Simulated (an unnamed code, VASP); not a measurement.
**GeCl2: VASP beside the unnamed code**

```xyz
12
Lattice="3.9781 0.0000 0.0000 -1.9327 3.4882 0.0000 -1.7665 -1.0295 23.4497" Properties=species:S:1:pos:R:3 pbc="T T T"
Ge   -3.2110    1.6974   23.4398
Ge   -0.8665    2.8130   11.7231
Ge    2.6711   -0.1861    5.8678
Ge   -0.8709    0.3938   17.5915
Cl    2.6892    0.1537    1.4709
Cl   -1.1192    0.1868   13.2007
Cl    0.9561    1.3040   10.2476
Cl   -1.0761    0.2490   21.9775
Cl    0.8593    1.3518    4.3847
Cl    0.8576    1.3311   16.1088
Cl   -1.0414    2.4655    7.3489
Cl   -1.0466    2.4773   19.0622
```

Change from the starting cell: the structure that the rattled cell fell into.

Alike in both runs: task single point; functional PBE; dispersion D3(BJ); k mesh 6 × 6 × 1; occupations gaussian, width 0.1 eV; no spin polarisation.

```csv
,VASP,unnamed code
version,VASP 6.6.1,unnamed code
potentials or method,"VASP PAW PBE potentials, release 64 (Ge_d, Cl), cutoff 520 eV","scalar-relativistic, plane waves, PAW"
valence electrons in the cell,112,112
```

```csv
,VASP,unnamed code,unnamed code less VASP
gap on the k mesh at the Fermi level (eV),2.51,2.51,0.000
least direct gap on the mesh (eV),2.75,2.75,+0.002
pressure (GPa),-0.1,0.0,+0.05
rms of the force components (eV/Å),0.027,0.026,-0.0005
```

Atom by atom the forces differ by 0.002 eV/Å (rms over components). The unnamed code's warnings: dispersion switch in reach.

Time and hardware:

- unnamed code: 10 s of wall time on 1 thread of an AMD EPYC 9R45 (Zen 5), started by `dft run input.yaml --threads 1 --pin off --max-ram 2048MiB --backend cpu --events-out ev --progress --plain --runs-dir out`.

Each time is that of a single run on a shared host, so it is rough. A run may also have computed things that aren't shown. The unnamed code was a development build. These times show the scale of the cost.
